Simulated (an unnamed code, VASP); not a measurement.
## One calculation of SnSe2, two programs

```
Sn Se
1.0
     3.87167    0.00000    0.00000
    -1.93584    3.35297    0.00000
     0.00000    0.00000    6.83168
Sn Se
1 2
Direct
  0.00000 0.00000 0.00000
  0.66667 0.33333 0.76665
  0.33333 0.66667 0.23335
```

Change from the starting cell: strain along c alone, the other axes held, atoms relaxed: -2.0 %.

Alike in both runs: functional PBE; k mesh 12 × 12 × 4; occupations gaussian, width 0.02 eV; no spin polarisation.

The unnamed code relaxed the structure, and its values are those at the end. VASP's run is a single point on that final structure, the one shown.

```csv
,VASP,unnamed code
version,VASP 6.6.1,unnamed code
potentials or method,"VASP PAW PBE potentials, release 64 (Sn_d, Se)","scalar-relativistic, plane waves, PAW"
plane-wave cutoff (eV),520,420
valence electrons in the cell,26,46
```

|  | VASP | unnamed code | unnamed code less VASP |
| --- | --- | --- | --- |
| gap on the k mesh at the Fermi level (eV) | 0.69 | 0.69 | +0.002 |
| least direct gap on the mesh (eV) | 1.10 | 1.10 | +0.002 |
| pressure (GPa) | 0.1 | 0.1 | -0.05 |
| rms of the force components (eV/Å) | 0.006 | 0.001 | -0.0056 |

The functional is the same, so the differences come from potentials, cutoffs and numerics. VASP's potentials hold 26 valence electrons a cell and the unnamed code's 46, so a difference there can come from the potentials and not from the codes. The unnamed code's warnings: stress scf threshold loose.

Run times:

|  | unnamed code | VASP |
| --- | --- | --- |
| wall time | 26 s | not given |
| run on | 1 thread | 1 core |
| processor | Intel Xeon Platinum 8488C (Sapphire Rapids) | Intel Xeon 8259CL |
| launch command | `dft run input.yaml --threads 1 --pin off --max-ram 2560MiB --backend cpu --events-out ev --progress --plain --runs-dir out` | `mpirun -np 1 vasp_std > vasp.out` |

Each time is that of a single run on a shared host, so it is rough. The unnamed code's time covers its whole relaxation, of 4 steps. The unnamed code was a development build.
